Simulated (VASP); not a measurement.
Here is a VASP 6.6.1 calculation.

Contents of INCAR:

```
PREC = Accurate
ENCUT = 600
EDIFF = 1E-8
ISMEAR = -1
SIGMA = 0.05
LREAL = False
LASPH = True
NELM = 80
ALGO = Normal
ISIF = 3
LWAVE = False
LCHARG = False
METAGGA = R2SCAN
LMIXTAU = True
IBRION = 6
NFREE = 2
POTIM = 0.015
NSW = 1
```

KPOINTS

```
Automatic mesh
0
Gamma
  8 8 8
```

Contents of POSCAR:

```
CuO
1.0
    0.0000000000      2.3272527300      2.3272527300
    2.3272527300      0.0000000000      2.3272527300
    2.3272527300      2.3272527300      0.0000000000
Cu O
1 1
Direct
    0.0000000000      0.0000000000      0.0000000000
    0.2500000000      0.2500000000      0.2500000000
```

Potentials or basis: VASP PAW PBE potentials, release 64 (Cu, O).

Launch:

```console
$ cat potpaw_PBE.64/Cu/POTCAR potpaw_PBE.64/O/POTCAR > POTCAR
$ mpirun -np 1 vasp_std > vasp.out
```

Q: What does it give for the elastic constants C11, C12, C44?

A: 107, 74, 46 GPa.

Q: Estimate the Voigt bulk modulus.

A: 85 GPa.

Q: Estimate the highest phonon frequency at Γ, LO-TO splitting left out.

A: 225 cm⁻¹.

Elastic tensor in Voigt notation (GPa, in the Cartesian axes of the cell as first typed):
```
107  74  74   0   0   0
 74 107  74   0   0   0
 74  74 107   0   0   0
  0   0   0  46   0   0
  0   0   0   0  46   0
  0   0   0   0   0  46
```

On the elastic constants: the cell is under a tension of 14.6 GPa (a pressure of −14.6 GPa), the mean of the first three numbers on OUTCAR's first "in kB" line. With IBRION = 6, VASP's tables follow a convention in which the nine constants of the upper-left block (C11, C12, …, C33) lack the cell's pressure, while stability, moduli and sound speeds follow from the slopes of stress against strain, which include it. So 14.6 GPa was taken from those nine, and the others, such as C44, are unchanged. That makes C11 107 GPa in place of 122, and the Voigt bulk modulus 85 GPa in place of 100.

Caveat: the cell is under stress, which shifts elastic constants; the PAW data sets were made with another functional, which shifts forces and pressure a little.

Run time: the r2SCAN elastic-constant run behind this (2 atoms in its input) took 24 min (wall time) on one MPI rank of Intel Xeon 6975P-C (Granite Rapids). The host was shared with other jobs.
